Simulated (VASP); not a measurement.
Input of a VASP 6.6.1 run:

File INCAR:

```
SYSTEM = NiMoIrPdW
ALGO = Normal ; EDIFF = 1E-6
EDIFFG = -0.01 ; ENCUT = 600
GGA = RP ; IBRION = 2
ISIF = 3 ; ISMEAR = -1
ISPIN = 2 ; KPAR = 4
LASPH = .True. ; LCHARG = .False.
LMAXMIX = 4 ; LORBIT = 11
LREAL = .False. ; LWAVE = .False.
MAGMOM = 1 1 0 0.6 0 ; NELM = 150
NSW = 60 ; PREC = Accurate
SIGMA = 0.05
```

KPOINTS

```
k-points
0
Gamma
  6 6 4
  0 0 0
```

Contents of POSCAR:

```
NiMoIrPdW
1.0
    4.1170500000      0.0000000000      0.0000000000
   -2.0585300000      3.5654700000      0.0000000000
    0.0000000000      0.0000000000      5.4458000000
Ni Mo Pd Ir W
1 1 1 1 1
Direct
    0.0000000000      0.0000000000      0.9577500000
    0.6666700000      0.3333300000      0.9616100000
    0.6666700000      0.3333300000      0.4629500000
    0.3333300000      0.6666700000      0.7257200000
    0.3333300000      0.6666700000      0.2364200000
```

Potentials or basis: VASP PAW PBE potentials, release 64 (Ni, Mo_sv, Pd, Ir, W_sv).

Command:

```console
$ cat potpaw_PBE.64/Ni/POTCAR potpaw_PBE.64/Mo_sv/POTCAR potpaw_PBE.64/Pd/POTCAR potpaw_PBE.64/Ir/POTCAR potpaw_PBE.64/W_sv/POTCAR > POTCAR
$ mpirun -np 4 vasp_std > vasp.out
```

What does it give for the net moment?

0.00 μB per cell.

Predict the relaxed cell.

a = 4.141 Å, b = 4.141 Å, c = 5.479 Å, α = 90.00°, β = 90.00°, γ = 120.00°.

Forces in eV/Å, atoms in the order of the input:
```
Ni   0.000  0.000 -0.009
Mo   0.000  0.000  0.001
Pd   0.000  0.000 -0.001
Ir   0.000  0.000  0.003
W    0.000  0.000  0.006
```

Caveat: the moments typed at the start vanished in this run; the PAW data sets were made with another functional, which shifts forces and pressure a little.

Time and hardware: the RPBE cell relaxation behind this (5 atoms in its input) took 22 min of wall time on 4 MPI ranks of virtual AMD Turin. The host was shared with other jobs.
